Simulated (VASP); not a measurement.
# SrCd3 (Pm-3m) in VASP: a series of runs

Runs on SrCd3. Level: LDA. Tasks: single point, relaxation of cell and atoms.

Everything below comes from runs of VASP 6.6.1. Logs are shortened: lines on timing, memory, paths and dates and some standing lists are left out, and cuts for length are marked.

## 1. The cell of the first run

Symmetry: Pm-3m, No. 221, cubic system. Conventional cell: a = 6.450 Å, b = 6.450 Å, c = 6.450 Å, α = 90.00°, β = 90.00°, γ = 90.00°. Within 4.2 Å of Sr (site symmetry m-3m) lie 6 Cd at 3.23 Å. Within 4.2 Å of Cd (site symmetry 4/mmm) lie 2 Sr at 3.23 Å.

## 2. Single point, LDA

Contents of INCAR:

```
SYSTEM = SrCd3
PREC = Accurate
ENCUT = 500
EDIFF = 1E-6
ISMEAR = -1
SIGMA = 0.1
LREAL = .FALSE.
LASPH = .TRUE.
NELM = 120
ALGO = Normal
ISIF = 2
LWAVE = .FALSE.
LCHARG = .FALSE.
GGA = CA
NBANDS = 31
GGA_COMPAT = .FALSE.
```

Contents of KPOINTS:

```
Automatic mesh
0
G
  4 4 4
  0 0 0
```

Contents of POSCAR:

```
SrCd3
1.0
    6.4501972788      0.0000000000      0.0000000000
    0.0000000000      6.4501972788      0.0000000000
    0.0000000000      0.0000000000      6.4501972788
Sr Cd
1 3
Direct
    0.0000000000      0.0000000000      0.0000000000
    0.5000000000      0.0000000000      0.0000000000
    0.0000000000      0.0000000000      0.5000000000
    0.0000000000      0.5000000000      0.0000000000
```

Potentials or basis: VASP PAW LDA potentials, release 64 (Sr_sv, Cd).

Run with:

```bash
> cat potpaw_LDA.64/Sr_sv/POTCAR potpaw_LDA.64/Cd/POTCAR > POTCAR
> mpirun -np 1 vasp_std > vasp.out
```

OUTCAR:

```text
SYSTEM = SrCd3
   PREC = Accurate
   ENCUT = 500
   EDIFF = 1E-6
   ISMEAR = -1
   LREAL = .FALSE.
   LASPH = .TRUE.
   NELM = 120
   ISIF = 2
   GGA = CA

 ion  position               nearest neighbor table
   1  0.000  0.000  0.000-   2 3.23   3 3.23   4 3.23   3 3.23   4 3.23   2 3.23
   2  0.500  0.000  0.000-   1 3.23   1 3.23
   3  0.000  0.000  0.500-   1 3.23   1 3.23
   4  0.000  0.500  0.000-   1 3.23   1 3.23

  LATTYP: Found a simple cubic cell.
 ALAT       =     6.4501972788

  Lattice vectors:

 A1 = (   6.4501972788,   0.0000000000,   0.0000000000)
 A2 = (   0.0000000000,   6.4501972788,   0.0000000000)
 A3 = (   0.0000000000,   0.0000000000,   6.4501972788)

Analysis of symmetry for initial positions (statically):
=====================================================================
 Subroutine PRICEL returns:
 Original cell was already a primitive cell.

 Routine SETGRP: Setting up the symmetry group for a
 simple cubic supercell.

 Subroutine GETGRP returns: Found 48 space group operations
 (whereof 48 operations were pure point group operations)
 out of a pool of 48 trial point group operations.

The static configuration has the point symmetry O_h .

Analysis of symmetry for dynamics (positions and initial velocities):
=====================================================================
 Subroutine PRICEL returns:
 Original cell was already a primitive cell.

 Routine SETGRP: Setting up the symmetry group for a
 simple cubic supercell.

 Subroutine GETGRP returns: Found 48 space group operations
 (whereof 48 operations were pure point group operations)
 out of a pool of 48 trial point group operations.

The dynamic configuration has the point symmetry O_h .

 Subroutine INISYM returns: Found 48 space group operations
 (whereof 48 operations are pure point group operations),
 and found     1 'primitive' translations

----------------------------------------------------------------------------------------

                                     Primitive cell

  volume of cell :     268.3607

  direct lattice vectors                    reciprocal lattice vectors
[... 70 lines left out ...]
   ISPIN  =      1    spin polarized calculation?
   LNONCOLLINEAR =      F non collinear calculations
   LSORBIT =      F    spin-orbit coupling
   LASPH  =      T    aspherical Exc in radial PAW
   ENCUT  =  500.0 eV  36.75 Ry    6.06 a.u.  11.76 11.76 11.76*2*pi/ulx,y,z
   NELM   =    120;   NELMIN=  2; NELMDL= -5     # of ELM steps
   EDIFF  = 0.1E-05   stopping-criterion for ELM
   LREAL  =      F    real-space projection
   EDIFFG = 0.1E-04   stopping-criterion for IOM
   NSW    =      0    number of steps for IOM
   IBRION =     -1    ionic relax: 0-MD 1-quasi-New 2-CG
   NFREE  =      0    steps in history (QN), initial steepest desc. (CG)
   ISIF   =      2    stress and relaxation
   ISYM   =      2    0-nonsym 1-usesym 2-fastsym
   POTIM  = 0.5000    time-step for ionic-motion
   TEBEG  =    0.0;   TEEND  =   0.0 temperature during run
   PSTRESS=    0.0 pullay stress
   NELECT =      46.0000    total number of electrons
   NUPDOWN=      -1.0000    fix difference up-down
   EMIN   =  10.00;   EMAX   =-10.00  energy-range for DOS
   EFERMI =   0.00;   METHOD = LEGACY
   ISMEAR =    -1;   SIGMA  =   0.10  broadening in eV -4-tet -1-fermi 0-gaus
   EFERMI_NEDOS =   21; number of points for ismear=-14 and -15
   IALGO  =     38    algorithm
   IMIX   =      4    mixing-type and parameters
     AMIX     =   0.40;   BMIX     =  1.00
     AMIX_MAG =   1.60;   BMIX_MAG =  1.00
  volume/ion in A,a.u.               =      67.09       452.75
  Fermi-wavevector in a.u.,A,eV,Ry     =   0.909399  1.718515 11.252106  0.827006
  Thomas-Fermi vector in A             =   2.033439
   LORBIT       =      0    0 simple, 1 ext, 2 COOP (PROOUT), +10 PAW based schemes
   GGA     = CA    functional components
   LHFCALC =     F    Hartree Fock is set to
   AEXX    =    0.0000 exact exchange contribution
   IVDW    =     0    specifies the selected vdW correction
   LEPSILON=     F    determine dielectric tensor
   LRPA    =     F    only Hartree local field effects (RPA)
 non-spin polarized calculation
  energy-cutoff  :      500.00
  volume of cell :      268.36
 maximum number of plane-waves:      6859
 NGX is ok and might be reduce to    48

 number of electron      45.9999975 magnetization

 Free energy of the ion-electron system (eV)
  ---------------------------------------------------
  ext. energy  EPLUGINS =         0.00000000
  ---------------------------------------------------
  free energy    TOTEN  =        -2.95786222 eV

  energy without entropy =       -2.83792963  energy(sigma->0) =       -2.89789593

 E-fermi :  -1.0309     XC(G=0):  -6.1564

 val. band max:       -1.1308201525   @ k =   0.2500   0.2500   0.0000
 cond. band min:      -0.8504096116   @ k =   0.5000   0.2500   0.0000
 fundamental gap:      0.2804105409
 Fermi energy:        -1.0308529610

 k-point     1 :       0.0000    0.0000    0.0000
  band No.  band energies     occupation
      1     -37.2799      2.00000
      2     -19.4266      2.00000
      3     -19.4266      2.00000
      4     -19.4266      2.00000
      5     -10.0263      2.00000
      6      -9.9977      2.00000
[... 329 lines left out ...]
     30       3.0866      0.00000
     31       3.0866      0.00000

------------------------ aborting loop because EDIFF is reached ----------------------------------------

  FORCE on cell =-STRESS in cart. coord.  units (eV):
  Direction    XX          YY          ZZ          XY          YZ          ZX
  --------------------------------------------------------------------------------------
  -------------------------------------------------------------------------------------
  Total        0.0563850      0.0563850      0.0563850     -0.0000000     -0.0000000      0.0000000
  in kB        0.3366318      0.3366318      0.3366318     -0.0000000     -0.0000000      0.0000000
  external PRESSURE =       0.3366318 kB  Pullay stress =       0.0000000 kB

 VOLUME and BASIS-vectors are now :
 -----------------------------------------------------------------------------
  energy-cutoff  :      500.00
  volume of cell :      268.36
      direct lattice vectors                 reciprocal lattice vectors
     6.450197279  0.000000000  0.000000000     0.155034018  0.000000000  0.000000000
     0.000000000  6.450197279  0.000000000     0.000000000  0.155034018  0.000000000
     0.000000000  0.000000000  6.450197279     0.000000000  0.000000000  0.155034018

 POSITION                                       TOTAL-FORCE (eV/Angst)
 -----------------------------------------------------------------------------------
      0.00000      0.00000      0.00000         0.000000      0.000000      0.000000
      3.22510      0.00000      0.00000         0.000000      0.000000      0.000000
      0.00000      0.00000      3.22510         0.000000      0.000000      0.000000
      0.00000      3.22510      0.00000         0.000000      0.000000      0.000000
 -----------------------------------------------------------------------------------
    total drift:                                0.000000      0.000000      0.000000

  FREE ENERGIE OF THE ION-ELECTRON SYSTEM (eV)
  ---------------------------------------------------
  free  energy   TOTEN  =        -2.9578622214 eV

  energy  without entropy=       -2.8379296290  energy(sigma->0) =       -2.89789593
```

OSZICAR:

```text
N       E                     dE             d eps       ncg     rms          rms(c)
DAV:   1     0.309459094727E+03    0.30946E+03   -0.19333E+04   620   0.120E+03
DAV:   2     0.143213063014E+02   -0.29514E+03   -0.28531E+03   683   0.314E+02
DAV:   3    -0.230512649124E+01   -0.16626E+02   -0.16473E+02   853   0.743E+01
DAV:   4    -0.311925697383E+01   -0.81413E+00   -0.80865E+00   904   0.913E+00
DAV:   5    -0.312952828440E+01   -0.10271E-01   -0.10268E-01   820   0.111E+00    0.174E+01
DAV:   6    -0.298443348864E+01    0.14509E+00   -0.33469E-01   767   0.348E+00    0.847E+00
DAV:   7    -0.295738207743E+01    0.27051E-01   -0.12929E-01   767   0.136E+00    0.913E-01
DAV:   8    -0.295799912875E+01   -0.61705E-03   -0.15965E-02   793   0.674E-01    0.326E-01
DAV:   9    -0.295783782345E+01    0.16131E-03   -0.18456E-03   794   0.178E-01    0.862E-02
DAV:  10    -0.295785706107E+01   -0.19238E-04   -0.16524E-04   731   0.521E-02    0.339E-02
DAV:  11    -0.295786161957E+01   -0.45585E-05   -0.16225E-05   789   0.133E-02    0.274E-02
DAV:  12    -0.295786222140E+01   -0.60184E-06   -0.37225E-06   725   0.767E-03
   1 F= -.29578622E+01 E0= -.28978959E+01  d E =-.119933E+00
```

stdout:

```text
POSCAR found type information on POSCAR SrCd
 POSCAR found :  2 types and       4 ions
 scaLAPACK will be used
 LDA part: xc-table for (Slater(with rela. corr.)+CA(PZ))
 , standard interpolation
 POSCAR, INCAR and KPOINTS ok, starting setup
 FFT: planning ... GRIDC
 FFT: planning ... GRID_SOFT
 FFT: planning ... GRID
 WAVECAR not read
 entering main loop
```

Run time: 51 s. Hardware: 1 thread of Intel Xeon (Emerald Rapids), shared host; peak memory 0.29 GiB.

What came out:

| Item | Value |
| --- | --- |
| Free energy | -2.9579 eV |
| Pressure | 0.0 GPa |
| Band gap on the k mesh | zero (bands 23 and 24 overlap by 0.62 eV) |

Levels at points of the mesh, in eV from the Fermi level:
| k point | band 21 | band 22 | band 23 | band 24 | band 25 | band 26 |
| --- | --- | --- | --- | --- | --- | --- |
| (0.00, 0.00, 0.00) | -2.75 | -2.75 | 0.35 | 0.35 | 0.35 | 2.44 |
| (0.50, 0.00, 0.00) | -3.19 | -2.71 | 0.25 | 0.83 | 0.83 | 1.03 |
| (0.50, 0.50, 0.00) | -3.06 | -3.06 | -0.44 | -0.27 | 0.88 | 1.10 |
| (0.50, 0.50, 0.50) | -2.93 | -2.93 | -1.54 | -0.15 | -0.15 | -0.15 |

## 3. Relaxation of cell and atoms, LDA

This run uses another cell than the first one, of 25.79 Å³/atom.

Contents of INCAR:

```
PREC = Accurate
ENCUT = 500
EDIFF = 1E-7
ISMEAR = -1
SIGMA = 0.1
LREAL = F
LASPH = T
NELM = 120
ALGO = Normal
ISIF = 3
LWAVE = F
LCHARG = F
IBRION = 2
NSW = 80
EDIFFG = -0.02
GGA_COMPAT = F
NELMIN = 4
```

Contents of KPOINTS:

```
Automatic mesh
0
Gamma
  5 5 5
```

Contents of POSCAR:

```
SrCd3
1.0
    4.6900000000      0.0000000000      0.0000000000
    0.0000000000      4.6900000000      0.0000000000
    0.0000000000      0.0000000000      4.6900000000
Sr Cd
1 3
Direct
    0.0000000000      0.0000000000      0.0000000000
    0.0000000000      0.5000000000      0.5000000000
    0.5000000000      0.0000000000      0.5000000000
    0.5000000000      0.5000000000      0.0000000000
```

Potentials or basis: VASP PAW LDA potentials, release 64 (Sr_sv, Cd).

Run with:

```bash
> cat potpaw_LDA.64/Sr_sv/POTCAR potpaw_LDA.64/Cd/POTCAR > POTCAR
> mpirun -np 1 vasp_std > vasp.out
```

Run time: 54 s. Hardware: 1 thread of Intel Xeon 8481C, shared host; peak memory 0.18 GiB.

Results (log left out):

* Free energy: -7.2029 eV
* Relaxed volume: 25.23 Å³/atom
* Relaxed cell: a = 4.656 Å, b = 4.656 Å, c = 4.656 Å, α = 90.00°, β = 90.00°, γ = 90.00°
* Space group after relaxing (to 0.1 Å): Pm-3m (No. 221)
* Energy gained by relaxing: 1.8 meV/atom
* Ionic steps: 2
* Pressure after relaxing: 0.0 GPa
* Band gap on the k mesh: zero (bands 23 and 24 overlap by 0.83 eV)

Step by step:
```csv
step,energy change (eV),largest force (eV/Å),pressure (GPa),volume (Å³)
1,0.0000,0.0000,-0.94,103.16
2,-0.0070,0.0000,-0.03,100.91
```

Final structure:
```
Sr Cd
1.0
     4.65558    0.00000    0.00000
     0.00000    4.65558    0.00000
     0.00000    0.00000    4.65558
Sr Cd
1 3
Cartesian
  0.0000 0.0000 0.0000
  0.0000 2.3278 2.3278
  2.3278 0.0000 2.3278
  2.3278 2.3278 0.0000
```

Levels at points of the mesh, in eV from the Fermi level:
```tsv
k point	band 20	band 21	band 22	band 23	band 24	band 25
(0.00, 0.00, 0.00)	-7.39	-0.72	-0.72	0.19	0.19	0.19
```

[end of part 1 of 2]

The gap in the log of VASP goes by the Fermi energy; the results here count the filled bands.